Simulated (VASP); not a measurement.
AcC, 2 atoms in the cell. Symmetry: Fm-3m, No. 225, cubic system. The conventional cell has a = 5.544 Å, b = 5.544 Å, c = 5.544 Å, α = 90.00°, β = 90.00°, γ = 90.00°. Ac (site symmetry m-3m) has 6 C at 2.77 Å within 3.7 Å. C (site symmetry m-3m) has 6 Ac at 2.77 Å within 3.7 Å. 

```yaml
Program: VASP 6.6.1
Task: single point
Functional: PBEsol
Potentials_or_basis: VASP PAW PBE potentials, release 64 (Ac, C)
Cutoff: 520 eV
k_mesh: 10 × 10 × 10
Occupations: gaussian, width 0.05 eV
Spin: no spin polarisation
Dipole_correction: no
Further_INCAR_settings: ALGO = Fast; EDIFF = 1e-06; NBANDS = 14
```

Potentials or basis: VASP PAW PBE potentials, release 64 (Ac, C).

Run with:

```bash
$ cat potpaw_PBE.64/Ac/POTCAR potpaw_PBE.64/C/POTCAR > POTCAR
$ mpirun -np 1 vasp_std > vasp.out
```

Hardware: 1 thread of AMD EPYC 9R45 (Zen 5), with other jobs on the host.

Task: Estimate the wall time of this run.

Result: Run time: 43 s on 1 thread of AMD EPYC 9R45 (Zen 5), with other jobs on the host, peak memory 0.16 GiB. Counts: scf iterations 26, k points 47.
